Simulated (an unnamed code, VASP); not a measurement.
## Two plane-wave programs on Al2Cu

```
Al Cu
1.0
     4.23090    0.00000    0.00000
     0.00000    4.23090    0.00000
     0.00000    0.00000    2.97190
Al Cu
2 1
Direct
  0.50000 0.00000 0.50000
  0.00000 0.50000 0.50000
  0.00000 0.00000 0.00000
```

Alike in both runs: task single point; functional LDA; k mesh 10 × 10 × 14; occupations gaussian, width 0.15 eV; no spin polarisation.

```csv
,VASP,unnamed code
version,VASP 6.6.1,unnamed code
potentials or method,"VASP PAW LDA potentials, release 64 (Al, Cu), cutoff 520 eV","scalar-relativistic, plane waves, PAW"
valence electrons in the cell,17,25
```

VASP gave:

```
gap on the k mesh at the Fermi level (eV)                     : none
pressure (GPa)                                                : -10.1
traceless stress, the component that is largest in VASP (GPa) : -0.57
```

Question: What did the unnamed code give for the same quantities?

Answer: gap on the k mesh at the Fermi level (eV): none; pressure (GPa): -10.7; traceless stress, the component that is largest in VASP (GPa): -0.54.

LDA's correlation is that of Perdew and Zunger in VASP and of Perdew and Wang (1992) in the unnamed code. A gap of «none» marks a metal or a gap that the smearing closes. VASP's potentials hold 17 valence electrons a cell and the unnamed code's 25, so a difference there can come from the potentials and not from the codes.

How long it took:

|  | VASP | unnamed code |
| --- | --- | --- |
| wall time | not given | 11 s |
| run on | 1 core | 2 threads |
| processor | Intel Xeon 6975P-C (Granite Rapids) | Arm Neoverse N1 |
| launch command | `mpirun -np 1 vasp_std > vasp.out` | `dft run input.yaml --threads 2 --pin off --max-ram 4096MiB --backend cpu --events-out ev --progress --plain --runs-dir out` |

Each time is that of a single run on a host shared with other jobs, which can slow it. A time includes anything else that the run computed. The unnamed code was a development build. These times show the scale of the cost.
